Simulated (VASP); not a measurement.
Here is a VASP 6.6.1 calculation.

INCAR

```
PREC = Accurate ; ENCUT = 500
EDIFF = 1E-6 ; ISMEAR = 0
SIGMA = 0.1 ; LREAL = F
LASPH = T ; NELM = 120
ALGO = Normal ; ISIF = 2
LWAVE = F ; LCHARG = F
GGA = PE ; NBANDS = 10
GGA_COMPAT = F
```

The input KPOINTS:

```
Automatic mesh
0
Gamma
  24 24 28
```

POSCAR

```
B
1.0
    3.0112669286      0.0000000000      0.0000000000
   -1.5056334643      2.6078336578      0.0000000000
    0.0000000000      0.0000000000      1.9353538497
B
2
Direct
    0.3333333333      0.6666666667      0.0000000000
    0.6666666667      0.3333333333      0.0000000000
```

Potentials or basis: VASP PAW PBE potentials, release 64 (B).

Launch:

```console
$ cat potpaw_PBE.64/B/POTCAR > POTCAR
$ mpirun -np 1 vasp_std > vasp.out
```

(1) What does it give for the pressure?

(2) What does it give for the band gap on the k mesh?

Answers

(1) 0.1 GPa.

(2) zero (bands 3 and 4 overlap by 5.05 eV).

The PBE single point behind this (2 atoms in its input) needed 87 s on one MPI rank of Intel Xeon (Emerald Rapids). The host was shared with other jobs.
